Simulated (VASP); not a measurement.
Input of a VASP 6.6.1 run:

The input INCAR:

```
SYSTEM = Sr
  PREC = Accurate
  ENCUT = 520
  EDIFF = 1E-6
  ISMEAR = 0
  SIGMA = 0.05
  LREAL = .FALSE.
  LASPH = .TRUE.
  NELM = 80
  ALGO = Normal
  ISIF = 2
  LWAVE = .FALSE.
  LCHARG = .TRUE.
  GGA = PS
  LELF = .TRUE.
  LVHAR = .TRUE.
  NBANDS = 11
```

KPOINTS

```
regular mesh
0
G
  6 6 8
  0 0 0
```

File POSCAR:

```
Sr
1.0
   10.8098501130      0.0973504015      0.0428517569
   -5.3206171357      9.4103690109     -0.0428359035
    0.0172423364     -0.0099475018      4.3074451228
Sr
1
Direct
    0.0000000000      0.0000000000      0.0000000000
```

Potentials or basis: VASP PAW PBE potentials, release 64 (Sr_sv).

The run is started by

```bash
$ cat potpaw_PBE.64/Sr_sv/POTCAR > POTCAR
$ mpirun -np 1 vasp_std > vasp.out
```

Q: Predict the pressure.

A: 0.1 GPa.

Stress tensor (GPa, compression positive):
```
0.00 0.00 0.00
0.00 0.00 0.00
0.00 0.00 0.19
```

Caveat: the cell differs from its parent crystal (strained); the PAW data sets were made with another functional, which shifts forces and pressure a little.

Time and hardware: the PBEsol single point behind this took 9.4 min on one MPI rank of Intel Xeon 6975P-C. The host was shared with other jobs, which can slow a run.
